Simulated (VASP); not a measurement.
# HfO2 (Fm-3m) in VASP: settings compared, part 2 of 2

VASP 6.6.1.

## (6) Single point, HSE06

POSCAR

```
HfO2
1.0
    0.0000000000      2.5575000000      2.5575000000
    2.5575000000      0.0000000000      2.5575000000
    2.5575000000      2.5575000000      0.0000000000
Hf O
1 2
Direct
    0.0000000000      0.0000000000      0.0000000000
    0.7500000000      0.7500000000      0.7500000000
    0.2500000000      0.2500000000      0.2500000000
```

INCAR.step1

```
PREC     = Accurate       # precision mode
ENCUT    = 520            # plane-wave cutoff, eV
EDIFF    = 1E-5           # SCF threshold, eV
ISMEAR   = -1             # smearing method
SIGMA    = 0.05           # smearing width, eV
LREAL    = F              # projectors in reciprocal space
LASPH    = T              # aspherical terms in the spheres
NELM     = 80             # most SCF steps
ALGO     = Normal         # electronic algorithm
ISIF     = 2              # what is computed and relaxed
LWAVE    = T              # write WAVECAR
NBANDS   = 18             # bands
GGA      = PE             # functional
```

INCAR.step2

```
PREC     = Accurate       # precision mode
ENCUT    = 520            # plane-wave cutoff, eV
EDIFF    = 1E-7           # SCF threshold, eV
ISMEAR   = -1             # smearing method
SIGMA    = 0.05           # smearing width, eV
LREAL    = F              # projectors in reciprocal space
LASPH    = T              # aspherical terms in the spheres
NELM     = 80             # most SCF steps
ALGO     = Normal         # electronic algorithm
ISIF     = 2              # what is computed and relaxed
LWAVE    = F              # write WAVECAR
LCHARG   = T              # write CHGCAR
GGA      = PE             # functional
LHFCALC  = T              # exact exchange
HFSCREEN = 0.2079         # screening, 1/A
PRECFOCK = Normal       
LELF     = T              # ELF
LVHAR    = T            
NBANDS   = 18             # bands
ISTART   = 1
```

KPOINTS

```
regular mesh
0
Gamma
  5 5 5
```

Potentials or basis: VASP PAW PBE potentials, release 64 (Hf_pv, O).

Launch:

```
$ cat potpaw_PBE.64/Hf_pv/POTCAR potpaw_PBE.64/O/POTCAR > POTCAR
$ cp INCAR.step1 INCAR
$ mpirun -np 1 vasp_std > vasp.out
$ cp INCAR.step2 INCAR
$ mpirun -np 1 vasp_std > vasp.out
```

OUTCAR:

```text
PREC = Accurate
   ENCUT = 520
   EDIFF = 1E-7
   ISMEAR = -1
   LREAL = F
   LASPH = T
   NELM = 80
   ISIF = 2
   GGA = PE
   LHFCALC = T
   HFSCREEN = 0.2079
   PRECFOCK = Normal
   ISTART = 1

 ion  position               nearest neighbor table
   1  0.000  0.000  0.000-   2 2.21   2 2.21   2 2.21   2 2.21   3 2.21   3 2.21   3 2.21   3 2.21

   2  0.750  0.750  0.750-   1 2.21   1 2.21   1 2.21   1 2.21
[... 397 lines left out ...]

  FORCE on cell =-STRESS in cart. coord.  units (eV):
  Direction    XX          YY          ZZ          XY          YZ          ZX
  --------------------------------------------------------------------------------------
  -------------------------------------------------------------------------------------
  Total       -2.7667563     -2.7667563     -2.7667563     -0.0000000      0.0000000      0.0000000
  in kB     -132.4965512   -132.4965512   -132.4965512     -0.0000000      0.0000000      0.0000000
  external PRESSURE =    -132.4965512 kB  Pullay stress =       0.0000000 kB

 VOLUME and BASIS-vectors are now :
 -----------------------------------------------------------------------------
  energy-cutoff  :      520.00
  volume of cell :       33.46
      direct lattice vectors                 reciprocal lattice vectors
     0.000000000  2.557500000  2.557500000    -0.195503421  0.195503421  0.195503421
     2.557500000  0.000000000  2.557500000     0.195503421 -0.195503421  0.195503421
     2.557500000  2.557500000  0.000000000     0.195503421  0.195503421 -0.195503421

 POSITION                                       TOTAL-FORCE (eV/Angst)
 -----------------------------------------------------------------------------------
      0.00000      0.00000      0.00000         0.000000     -0.000000     -0.000000
      3.83625      3.83625      3.83625        -0.000000     -0.000000      0.000000
      1.27875      1.27875      1.27875        -0.000000      0.000000     -0.000000
 -----------------------------------------------------------------------------------
    total drift:                                0.000000      0.000000     -0.000000

  FREE ENERGIE OF THE ION-ELECTRON SYSTEM (eV)
  ---------------------------------------------------
  free  energy   TOTEN  =       -36.1982592574 eV

  energy  without entropy=      -36.1982592574  energy(sigma->0) =      -36.19825926
```

OSZICAR.step1:

```text
N       E                     dE             d eps       ncg     rms          rms(c)
DAV:   1     0.935892088931E+02    0.93589E+02   -0.13065E+04   360   0.122E+03
DAV:   2    -0.321273362189E+02   -0.12572E+03   -0.12314E+03   474   0.294E+02
DAV:   3    -0.360391615643E+02   -0.39118E+01   -0.38938E+01   406   0.466E+01
DAV:   4    -0.360633698002E+02   -0.24208E-01   -0.24191E-01   454   0.395E+00
DAV:   5    -0.360635336206E+02   -0.16382E-03   -0.16382E-03   382   0.311E-01    0.453E+01
DAV:   6    -0.303830642998E+02    0.56805E+01   -0.20866E+01   366   0.321E+01    0.399E+01
DAV:   7    -0.302762692582E+02    0.10680E+00   -0.67990E-01   396   0.681E+00    0.285E+01
DAV:   8    -0.302598151932E+02    0.16454E-01   -0.34489E-01   388   0.529E+00    0.101E+01
DAV:   9    -0.302331906196E+02    0.26625E-01   -0.74862E-02   378   0.235E+00    0.275E+00
DAV:  10    -0.302335528536E+02   -0.36223E-03   -0.34224E-03   412   0.444E-01    0.134E-01
DAV:  11    -0.302335837953E+02   -0.30942E-04   -0.18939E-04   402   0.115E-01    0.234E-01
DAV:  12    -0.302335981431E+02   -0.14348E-04   -0.40965E-05   388   0.426E-02    0.451E-03
DAV:  13    -0.302335990323E+02   -0.88917E-06   -0.13794E-06   268   0.882E-03
   1 F= -.30233599E+02 E0= -.30233599E+02  d E =-.797804E-11
```

Run time: 31 min. Hardware: 1 thread of Oxide Virtual Turin-like, shared host; peak memory 0.24 GiB.

Results:

```yaml
Free_energy: -36.1983 eV
Pressure: -13.2 GPa
Band_gap_on_the_k_mesh: 5.60 eV (least direct gap 5.90 eV)
```

Caveat: the k points lie up to 0.43 Å⁻¹ apart; the PAW data sets were made with another functional, which shifts forces and pressure a little; spin-orbit coupling is left out, which moves the levels of the heavy elements; an odd mesh through Γ misses points on the zone boundary, where band edges can lie.

## (7) The runs side by side

```csv
level,k mesh,cutoff (eV),smearing,share of exact exchange,screening parameter,gap on the mesh (eV),pressure (GPa)
r2SCANh+D4,6 × 6 × 6,580,gaussian 0.01 eV,0.1,-,5.06,-15.4
PBE-based screened hybrid with 35 % exact exchange,5 × 5 × 5,520,fermi-dirac 0.05 eV,0.35,0.20787 1/Å,6.27,-16.0
PBE-based screened hybrid with 50 % exact exchange,5 × 5 × 5,520,fermi-dirac 0.05 eV,0.5,0.20787 1/Å,7.31,-20.0
B3LYP,5 × 5 × 5,520,fermi-dirac 0.05 eV,0.2,-,5.90,-6.3
HSE06,5 × 5 × 5,520,fermi-dirac 0.05 eV,0.25,0.2079 1/Å,5.60,-13.2
```

Alike in all rows: task single point; potentials or basis VASP PAW PBE potentials, release 64 (Hf_pv, O); no spin polarisation; cell as given.

Caveats: some runs use coarse meshes; the PAW data sets were made with another functional, which shifts forces and pressure a little; spin-orbit coupling is left out, which moves the levels of the heavy elements; an odd mesh through Γ misses points on the zone boundary, where band edges can lie (at least some runs); the cell stands under tension (at least some runs).

Absolute energies hang on the potentials; compare differences alone.
